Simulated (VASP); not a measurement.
# RbCl (Fm-3m) in VASP: a series of runs, part 2 of 2

VASP 6.6.1. Earlier steps stand in the parts before.

### 4 Elastic constants, PBEsol

This run uses another cell than the first one, of 31.86 Å³/atom.

INCAR reads:

```
PREC = Accurate
ENCUT = 500
EDIFF = 1E-8
ISMEAR = 0
SIGMA = 0.01
LREAL = F
LASPH = T
NELM = 120
ALGO = Normal
ISIF = 3
LWAVE = F
LCHARG = T
GGA = PS
NBANDS = 15
IBRION = 6
NFREE = 2
POTIM = 0.015
NSW = 1
GGA_COMPAT = F
```

KPOINTS reads:

```
regular mesh
0
Gamma
  6 6 6
```

POSCAR reads:

```
RbCl
1.0
    0.0000000000      3.1702163160      3.1702163160
    3.1702163160      0.0000000000      3.1702163160
    3.1702163160      3.1702163160      0.0000000000
Rb Cl
1 1
Direct
    0.0000000000      0.0000000000      0.0000000000
    0.5000000000      0.5000000000      0.5000000000
```

Potentials or basis: VASP PAW PBE potentials, release 64 (Rb_sv, Cl).

On the command line:

```console
cat potpaw_PBE.64/Rb_sv/POTCAR potpaw_PBE.64/Cl/POTCAR > POTCAR
mpirun -np 1 vasp_std > vasp.out
```

OUTCAR:

```text
PREC = Accurate
   ENCUT = 500
   EDIFF = 1E-8
   ISMEAR = 0
   LREAL = F
   LASPH = T
   NELM = 120
   ISIF = 3
   GGA = PS
   IBRION = 6
   NFREE = 2
   POTIM = 0.015
   NSW = 1

 ion  position               nearest neighbor table
   1  0.000  0.000  0.000-   2 3.17   2 3.17   2 3.17   2 3.17   2 3.17   2 3.17
   2  0.500  0.500  0.500-   1 3.17   1 3.17   1 3.17   1 3.17   1 3.17   1 3.17

[... 873 lines left out ...]
      0.000000  0.000000  0.000000    -0.541482    0.000000    0.000000
      3.170216  3.170216  3.170216     0.840712    0.000000    0.000000
[... 21 lines left out ...]
   6 f/i=    0.000053 THz     0.000336 2PiTHz    0.001781 cm-1     0.000221 meV
             X         Y         Z           dx          dy          dz
      0.000000  0.000000  0.000000    -0.840712    0.000000    0.000000
      3.170216  3.170216  3.170216    -0.541482    0.000000    0.000000

--------------------------------------------------------------------------------------------------------

 ELASTIC MODULI CONTR FROM IONIC RELAXATION (kBar)
 Direction    XX          YY          ZZ          XY          YZ          ZX
 --------------------------------------------------------------------------------
 XX           0.0000      0.0000      0.0000      0.0000      0.0000      0.0000
 YY           0.0000      0.0000      0.0000      0.0000      0.0000      0.0000
 ZZ           0.0000      0.0000      0.0000      0.0000      0.0000      0.0000
 XY           0.0000      0.0000      0.0000      0.0000      0.0000      0.0000
 YZ           0.0000      0.0000      0.0000      0.0000      0.0000      0.0000
 ZX           0.0000      0.0000      0.0000      0.0000      0.0000      0.0000
 --------------------------------------------------------------------------------

 TOTAL ELASTIC MODULI (kBar)
 Direction    XX          YY          ZZ          XY          YZ          ZX
 --------------------------------------------------------------------------------
 XX         625.2652     57.7063     57.7063     -0.0000      0.0000      0.0000
 YY          57.7063    625.2652     57.7063     -0.0000     -0.0000     -0.0000
 ZZ          57.7063     57.7063    625.2652      0.0000     -0.0000      0.0000
 XY          -0.0000     -0.0000      0.0000     38.0683      0.0000      0.0000
 YZ           0.0000     -0.0000     -0.0000      0.0000     38.0683     -0.0000
 ZX           0.0000     -0.0000      0.0000      0.0000     -0.0000     38.0683
 --------------------------------------------------------------------------------
```

OSZICAR:

```text
N       E                     dE             d eps       ncg     rms          rms(c)
DAV:   1     0.780744083282E+02    0.78074E+02   -0.68961E+03   480   0.917E+02
DAV:   2    -0.196035056130E+01   -0.80035E+02   -0.72494E+02   667   0.167E+02
DAV:   3    -0.699437600582E+01   -0.50340E+01   -0.50132E+01   614   0.424E+01
[... 215 lines left out ...]
DAV:  12    -0.685618947136E+01    0.16909E-06   -0.49609E-08  1061   0.122E-03    0.232E-02
DAV:  13    -0.685618932250E+01    0.14887E-06   -0.81921E-08  1096   0.154E-03    0.149E-02
DAV:  14    -0.685618925360E+01    0.68896E-07   -0.61458E-08  1040   0.133E-03    0.743E-03
DAV:  15    -0.685618923918E+01    0.14416E-07   -0.18604E-08   753   0.744E-04    0.334E-03
DAV:  16    -0.685618923735E+01    0.18358E-08   -0.60319E-09   527   0.432E-04
  17 F= -.68561892E+01 E0= -.68561892E+01  d E =-.246818E-25
```

It took 12 min on 1 thread of Intel Xeon 8259CL, shared host; peak memory 0.28 GiB.

Results:

```
Elastic constants C11, C12, C44                         : 65, 8, 4 GPa
Voigt bulk modulus                                      : 27 GPa
Highest phonon frequency at Γ, LO-TO splitting left out : 142 cm⁻¹
```

Phonon frequencies in cm⁻¹ (negative: imaginary):
```tsv
q point	frequencies
(0.000, 0.000, 0.000)	0 0 0 142 142 142
```

Elastic tensor in Voigt notation (GPa, in the Cartesian axes of the cell as first typed):
```
65  8  8  0  0  0
 8 65  8  0  0  0
 8  8 65  0  0  0
 0  0  0  4  0  0
 0  0  0  0  4  0
 0  0  0  0  0  4
```

Clamped-ion elastic tensor (GPa):
```
65  8  8  0  0  0
 8 65  8  0  0  0
 8  8 65  0  0  0
 0  0  0  4  0  0
 0  0  0  0  4  0
 0  0  0  0  0  4
```

Pressure term: the cell is under a pressure of 2.0 GPa, the mean of the first three numbers on the first "in kB" line of OUTCAR. With IBRION = 6, VASP's tables follow a convention in which the nine constants of the upper-left block (C11, C12, …, C33) lack the cell's pressure, while stability, moduli and sound speeds follow from the slopes of stress against strain, which include it. So 2.0 GPa was added to those nine, and the others, such as C44, are unchanged. That makes C11 65 GPa in place of 63, and the Voigt bulk modulus 27 GPa in place of 25. The table in the OUTCAR excerpt is as VASP printed it.

Caveat: the cell is under stress, which shifts elastic constants; the PAW data sets were made with another functional, which shifts forces and pressure a little.

### 5 Elastic constants, PBEsol

This run uses another cell than the first one, of 33.21 Å³/atom.

INCAR reads:

```
PREC = Accurate ; ENCUT = 500
EDIFF = 1E-8 ; ISMEAR = 0
SIGMA = 0.01 ; LREAL = False
LASPH = True ; NELM = 120
ALGO = Normal ; ISIF = 3
LWAVE = False ; LCHARG = False
GGA = PS ; IBRION = 6
NFREE = 2 ; POTIM = 0.015
NSW = 1 ; GGA_COMPAT = False
```

KPOINTS is that of step 4.

POSCAR reads:

```
RbCl
1.0
    0.0000000000      3.2143142716      3.2143142716
    3.2143142716      0.0000000000      3.2143142716
    3.2143142716      3.2143142716      0.0000000000
Rb Cl
1 1
Direct
    0.0000000000      0.0000000000      0.0000000000
    0.5000000000      0.5000000000      0.5000000000
```

On the command line:

```console
cat potpaw_PBE.64/Rb_sv/POTCAR potpaw_PBE.64/Cl/POTCAR > POTCAR
mpirun -np 1 vasp_std > vasp.out
```

Run time: 9.7 min. Hardware: 1 thread of Intel Xeon 8259CL, shared host; peak memory 0.27 GiB.

It converged, with:

| Property | Result |
| --- | --- |
| Elastic constants C11, C12, C44 | 53, 7, 5 GPa |
| Voigt bulk modulus | 22 GPa |
| Highest phonon frequency at Γ, LO-TO splitting left out | 130 cm⁻¹ |

Phonon frequencies in cm⁻¹ (negative: imaginary):
```tsv
q point	frequencies
(0.000, 0.000, 0.000)	0 0 0 130 130 130
```

Elastic tensor in Voigt notation (GPa, in the Cartesian axes of the cell as first typed):
```
53  7  7  0  0  0
 7 53  7  0  0  0
 7  7 53  0  0  0
 0  0  0  5  0  0
 0  0  0  0  5  0
 0  0  0  0  0  5
```

Clamped-ion elastic tensor (GPa):
```
53  7  7  0  0  0
 7 53  7  0  0  0
 7  7 53  0  0  0
 0  0  0  5  0  0
 0  0  0  0  5  0
 0  0  0  0  0  5
```

Pressure term: here the cell is under a pressure of 1.0 GPa, so 1.0 GPa was added to the nine constants of the upper-left block (C11, C12, …, C33). That makes C11 53 GPa in place of 52, and the Voigt bulk modulus 22 GPa in place of 21.

Caveat: the cell is under stress, which shifts elastic constants; the PAW data sets were made with another functional, which shifts forces and pressure a little.
